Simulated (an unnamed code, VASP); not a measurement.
One calculation of MgSe, two programs

INCAR

```
PREC = Accurate
ENCUT = 600
EDIFF = 1E-6
ISMEAR = 0
SIGMA = 0.1
LREAL = F
LASPH = T
NELM = 120
ALGO = Normal
ISIF = 2
LWAVE = F
LCHARG = T
GGA = PE
LELF = T
LVHAR = T
NBANDS = 11
GGA_COMPAT = F
```

The input KPOINTS:

```
Automatic mesh
0
Gamma
  4 4 4
```

Contents of POSCAR:

```
MgSe
1.0
    0.0000000000      2.9983249297      2.9983249297
    2.9983249297      0.0000000000      2.9983249297
    2.9983249297      2.9983249297      0.0000000000
Mg Se
1 1
Direct
    0.0000000000      0.0000000000      0.0000000000
    0.2500000000      0.2500000000      0.2500000000
```

Input for the unnamed code:

```yaml
crystal:
  lattice:
    - [0.0, 2.9983249297, 2.9983249297]
    - [2.9983249297, 0.0, 2.9983249297]
    - [2.9983249297, 2.9983249297, 0.0]
  atoms:
    - { symbol: Mg, position: [0.0, 0.0, 0.0] }
    - { symbol: Se, position: [0.25, 0.25, 0.25] }
basis:
  ecutwfc: 420
kpoints:
  mp_grid: { grid: [4, 4, 4] }
hamiltonian:
  xc: pbe
scf:
  occupations: { method: gaussian, width: 0.1 }
output:
  forces: true
  stress: true
  eigenvalues: true
```

Alike in both runs: task single point; functional PBE; k mesh 4 × 4 × 4; occupations gaussian, width 0.1 eV; no spin polarisation.

|  | VASP | unnamed code |
| --- | --- | --- |
| version | VASP 6.6.1 | unnamed code |
| potentials or method | VASP PAW PBE potentials, release 64 (Mg, Se), cutoff 600 eV | scalar-relativistic, plane waves, PAW |
| valence electrons in the cell | 8 | 26 |

```tsv
	VASP	unnamed code	unnamed code less VASP
gap on the k mesh at the Fermi level (eV)	2.53	2.53	+0.008
least direct gap on the mesh (eV)	2.53	2.53	+0.008
pressure (GPa)	0.0	0.1	+0.05
```

With one functional, cell and mesh, what is left measures potentials, basis and numerics. VASP's potentials hold 8 valence electrons a cell and the unnamed code's 26, so a difference there can come from the potentials and not from the codes.

The k mesh is coarse, so the values compare programs but aren't converged.

Run times:

|  | unnamed code | VASP |
| --- | --- | --- |
| wall time | 3.4 s | not given |
| run on | 1 thread | 1 core |
| processor | not recorded | AMD EPYC 7R13 (Zen 3) |
| launch command | `dft run input.yaml --threads 1 --pin off --max-ram 1331MiB --backend cpu --events-out ev --progress --plain --runs-dir out` | `mpirun -np 1 vasp_std > vasp.out` |

Each run was timed once on a host shared with other jobs, which can slow it. A run may also have computed things that aren't shown. The unnamed code was a development build.
